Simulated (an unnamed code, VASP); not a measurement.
**Al in VASP and in the unnamed code**

```xyz
1
Lattice="0.0000 2.0082 2.0082 2.0082 0.0000 2.0082 2.0082 2.0082 0.0000" Properties=species:S:1:pos:R:3 pbc="T T T"
Al    0.0000    0.0000    0.0000
```

Alike in both runs: functional PBEsol; k mesh 20 × 20 × 20; occupations fermi-dirac, width 0.15 eV; no spin polarisation.

The unnamed code relaxed the structure, and its values are those at the end. VASP's run is a single point on that final structure, the one shown.

|  | VASP | unnamed code |
| --- | --- | --- |
| version | VASP 6.6.1 | unnamed code |
| potentials or method | VASP PAW PBE potentials, release 64 (Al) | scalar-relativistic, plane waves, PAW |
| plane-wave cutoff (eV) | 520 | 420 |
| valence electrons in the cell | 3 | 3 |

```tsv
	VASP	unnamed code	unnamed code less VASP
gap on the k mesh at the Fermi level (eV)	none	none	-
pressure (GPa)	0.1	0.0	-0.06
```

VASP's potentials were made for PBE, not for PBEsol. A gap of «none» marks a metal or a gap that the smearing closes.

Run times:

|  | VASP | unnamed code |
| --- | --- | --- |
| wall time | not given | 7.2 s |
| run on | 1 core | 1 thread |
| processor | AMD EPYC 9R45 (Zen 5) | Intel Xeon Platinum 8175M (Skylake/Cascade Lake) |
| launch command | `mpirun -np 1 vasp_std > vasp.out` | `dft run input.yaml --threads 1 --pin off --max-ram 3072MiB --backend cpu --events-out ev --progress --plain --runs-dir out` |

Each run was timed once on a host shared with other jobs, which can slow it. The unnamed code's time covers its whole relaxation, of 3 steps. The unnamed code was a development build.
